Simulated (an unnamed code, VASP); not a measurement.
One calculation of CaF2, two programs

```
Ca F
1.0
     3.61581    0.00000    0.00000
    -1.80790    3.13138    0.00000
     0.00000    0.00000    5.06277
Ca F
1 2
Direct
  0.00000 0.00000 0.00000
  0.33333 0.66667 0.18814
  0.66667 0.33333 0.81186
```

Change from the starting cell: species swapped into the CaSi2 type (P-3m1, No. 164).

Alike in both runs: functional PBE; k mesh 4 × 4 × 3; occupations gaussian, width 0.15 eV; no spin polarisation.

The unnamed code relaxed the structure, and its values are those at the end. VASP's run is a single point on that final structure, the one shown.

|  | VASP | unnamed code |
| --- | --- | --- |
| version | VASP 6.6.1 | unnamed code |
| potentials or method | VASP PAW PBE potentials, release 64 (Ca_sv, F), cutoff 600 eV | scalar-relativistic, plane waves, PAW |
| valence electrons in the cell | 24 | 24 |

|  | VASP | unnamed code | unnamed code less VASP |
| --- | --- | --- | --- |
| gap on the k mesh at the Fermi level (eV) | 6.55 | 6.56 | +0.013 |
| least direct gap on the mesh (eV) | 6.58 | 6.59 | +0.012 |
| pressure (GPa) | 0.1 | -0.1 | -0.16 |
| rms of the force components (eV/Å) | 0.022 | 0.005 | -0.0171 |

The functional is the same, so the differences come from potentials, cutoffs and numerics.

The k mesh is coarse, so the values compare programs but aren't converged.

Time and hardware:

|  | unnamed code | VASP |
| --- | --- | --- |
| wall time | 11 s | not given |
| run on | 1 thread | 1 core |
| processor | Intel Xeon at 2.7 GHz | Intel Xeon Platinum 8375C (Ice Lake) |
| launch command | `dft run input.yaml --threads 1 --pin off --max-ram 2560MiB --backend cpu --events-out ev --progress --plain --runs-dir out` | `mpirun -np 1 vasp_std > vasp.out` |

Each time is that of a single run on a host shared with other jobs, which can slow it. The unnamed code's time covers its whole relaxation, of 11 steps. The unnamed code was a development build.
